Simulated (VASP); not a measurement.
Here is a VASP 6.6.1 calculation.

POSCAR

```
Ni
1.0
    0.0000000000      1.7855000000      1.7855000000
    1.7855000000      0.0000000000      1.7855000000
    1.7855000000      1.7855000000      0.0000000000
Ni
1
Direct
    0.0000000000      0.0000000000      0.0000000000
```

INCAR.step1

```
PREC = Accurate
ENCUT = 660
ISMEAR = -1
SIGMA = 0.05
LREAL = F
LASPH = T
NELM = 200
ISPIN = 2
MAGMOM = 2
LMAXMIX = 4
NBANDS = 15
GGA = PE
ALGO = Normal
EDIFF = 1E-5
LWAVE = T
LCHARG = F
GGA_COMPAT = F
```

INCAR.step2

```
PREC = Accurate
ENCUT = 660
EDIFF = 1E-6
ISMEAR = -1
SIGMA = 0.05
LREAL = F
LASPH = T
NELM = 200
ALGO = Normal
ISIF = 2
LWAVE = F
LCHARG = F
ISPIN = 2
MAGMOM = 2
LORBIT = 11
LMAXMIX = 4
METAGGA = R2SCAN
LMIXTAU = T
NBANDS = 15
ISTART = 1
GGA_COMPAT = F
```

Contents of KPOINTS:

```
Automatic mesh
0
Gamma
  12 12 12
```

Potentials or basis: VASP PAW PBE potentials, release 64 (Ni).

Command:

```sh
$ cat potpaw_PBE.64/Ni/POTCAR > POTCAR
$ cp INCAR.step1 INCAR
$ mpirun -np 1 vasp_std > vasp.out
$ cp INCAR.step2 INCAR
$ mpirun -np 1 vasp_std > vasp.out
```

Task: What does it give for the net moment?

Result: 0.74 μB per cell.

Task: Estimate the pressure.

Result: -14.1 GPa.

Task: What does it give for the site moments?

Result: Ni +0.77 μB.

Caveat: the cell stands under tension; the PAW data sets were made with another functional, which shifts forces and pressure a little.

Run time: the r2SCAN single point behind this took 90 s on one MPI rank of Intel Xeon 8481C. The host was shared with other jobs.
